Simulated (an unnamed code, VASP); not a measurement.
Two plane-wave programs on GePt

```
Ge Pt
1.0
     5.81728    0.00000    0.00000
     0.00000    3.75423    0.00000
     0.00000    0.00000    6.19110
Ge Pt
4 4
Direct
  0.81319 0.75000 0.58792
  0.18681 0.25000 0.41208
  0.31319 0.75000 0.91208
  0.68681 0.25000 0.08792
  0.00183 0.75000 0.19311
  0.99817 0.25000 0.80689
  0.50183 0.75000 0.30689
  0.49817 0.25000 0.69311
```

Alike in both runs: functional PBE; k mesh 6 × 10 × 6; occupations fermi-dirac, width 0.15 eV; no spin polarisation.

The unnamed code relaxed the structure, and its values are those at the end. VASP's run is a single point on that final structure, the one shown.

```csv
,VASP,unnamed code
version,VASP 6.6.1,unnamed code
potentials or method,"VASP PAW PBE potentials, release 64 (Ge_d, Pt)","scalar-relativistic, plane waves, PAW"
plane-wave cutoff (eV),520,420
valence electrons in the cell,96,128
```

```csv
,VASP,unnamed code,unnamed code less VASP
gap on the k mesh at the Fermi level (eV),none,none,-
pressure (GPa),0.0,0.0,+0.03
```

A gap of «none» marks a metal or a gap that the smearing closes. VASP's potentials hold 96 valence electrons a cell and the unnamed code's 128, so a difference there can come from the potentials and not from the codes.

Spin-orbit coupling is off throughout.

Run times:

- unnamed code: 32 s of wall time on 8 threads of an Intel Xeon Platinum 8559C (Emerald Rapids), started by `dft run input.yaml --threads 8 --pin off --max-ram 24576MiB --backend cpu --events-out ev --progress --plain --runs-dir out`.

Each run was timed once on a shared host, so it is rough. The unnamed code's time covers its whole relaxation, of 7 steps. The unnamed code was a development build. These times show the scale of the cost.
